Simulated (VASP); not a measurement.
Here is a VASP 6.6.1 calculation.

INCAR

```
SYSTEM = MgO
ALGO     = Normal         ! electronic algorithm
EDIFF    = 1E-8           ! SCF threshold, eV
ENCUT    = 600            ! plane-wave cutoff, eV
GGA      = PE             ! functional
GGA_COMPAT= .False.      
IBRION   = 8              ! ionic algorithm
ISIF     = 2              ! what is computed and relaxed
ISMEAR   = 0              ! smearing method
LASPH    = .True.         ! aspherical terms in the spheres
LCHARG   = .True.         ! write CHGCAR
LEPSILON = .True.         ! dielectric tensor by DFPT
LREAL    = .False.        ! projectors in reciprocal space
LWAVE    = .False.        ! write WAVECAR
NELM     = 120            ! most SCF steps
NSW      = 1              ! ionic steps
PREC     = Accurate       ! precision mode
SIGMA    = 0.01           ! smearing width, eV
```

File KPOINTS:

```
k-points
0
Gamma
  8 8 8
  0 0 0
```

File POSCAR:

```
MgO
1.0
    0.0000000000      2.1267948280      2.1267948280
    2.1267948280      0.0000000000      2.1267948280
    2.1267948280      2.1267948280      0.0000000000
Mg O
1 1
Direct
    0.0000000000      0.0000000000      0.0000000000
    0.5000000000      0.5000000000      0.5000000000
```

Potentials or basis: VASP PAW PBE potentials, release 64 (Mg, O).

Run with:

```console
$ cat potpaw_PBE.64/Mg/POTCAR potpaw_PBE.64/O/POTCAR > POTCAR
$ mpirun -np 1 vasp_std > vasp.out
```

Task: Predict the electronic dielectric tensor (diagonal).

Result: 3.17.

Task: What does it give for the Born charges (mean of the diagonal)?

Result: Mg +1.98; O -1.98 e.

Task: Estimate the highest phonon frequency at Γ, LO-TO splitting left out.

Result: 368 cm⁻¹.

Born effective charge tensors (e):
atom 1, Mg
```
1.98 0.00 0.00
0.00 1.98 0.00
0.00 0.00 1.98
```
atom 2, O
```
-1.98  0.00  0.00
 0.00 -1.98  0.00
 0.00  0.00 -1.98
```

Cost: the PBE phonon run behind this took 86 s of wall time on one MPI rank of AMD EPYC 7R13 (Zen 3). The host was shared, so the time is rough.
